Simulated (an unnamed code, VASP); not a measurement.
In2TeBr4 in VASP and in the unnamed code

```xyz
7
Lattice="4.9705 0.0000 0.0000 -2.4853 4.3046 0.0000 0.0000 0.0000 14.5805" Properties=species:S:1:pos:R:3 pbc="T T T"
In    2.4853    1.4349    5.5708
In    0.0000    2.8697    0.9019
Te    0.0000    0.0000   10.3494
Br    0.0000    2.8697   10.9400
Br    0.0000    2.8697    3.6323
Br    0.0000    0.0000    7.1347
Br    0.0000    0.0000   14.9521
```

Change from the starting cell: species swapped into the ZnIn2S4 type (P3m1, No. 156).

Alike in both runs: functional PBE; k mesh 3 × 3 × 1; occupations gaussian, width 0.15 eV; no spin polarisation.

The unnamed code relaxed the structure, and its values are those at the end. VASP's run is a single point on that final structure, the one shown.

|  | VASP | unnamed code |
| --- | --- | --- |
| version | VASP 6.6.1 | unnamed code |
| potentials or method | VASP PAW PBE potentials, release 64 (In_d, Te, Br) | scalar-relativistic, plane waves, PAW |
| plane-wave cutoff (eV) | 500 | 420 |
| valence electrons in the cell | 60 | 70 |

VASP gave:

| Property | Result |
| --- | --- |
| gap on the k mesh at the Fermi level (eV) | none |
| pressure (GPa) | 0.1 |
| rms of the force components (eV/Å) | 0.023 |

Question: Estimate the unnamed code's values.

Answer: gap on the k mesh at the Fermi level (eV): none; pressure (GPa): 0.2; rms of the force components (eV/Å): 0.023.

A gap of «none» marks a metal or a gap that the smearing closes. With one functional, cell and mesh, what is left measures potentials, basis and numerics. VASP's potentials hold 60 valence electrons a cell and the unnamed code's 70, so a difference there can come from the potentials and not from the codes.

The k mesh is coarse, so the values compare programs but aren't converged. Spin-orbit coupling is off throughout.

Time and hardware:

|  | VASP | unnamed code |
| --- | --- | --- |
| wall time | not given | 104 s |
| run on | 1 core | 1 thread |
| processor | Intel Xeon 8259CL | AMD EPYC (Zen 3) |
| launch command | `mpirun -np 1 vasp_std > vasp.out` | `dft run input.yaml --threads 1 --pin off --max-ram 2560MiB --backend cpu --events-out ev --progress --plain --runs-dir out` |

Each run was timed once on a shared host, so it is rough. The unnamed code's time covers its whole relaxation, of 8 steps. The unnamed code was a development build.
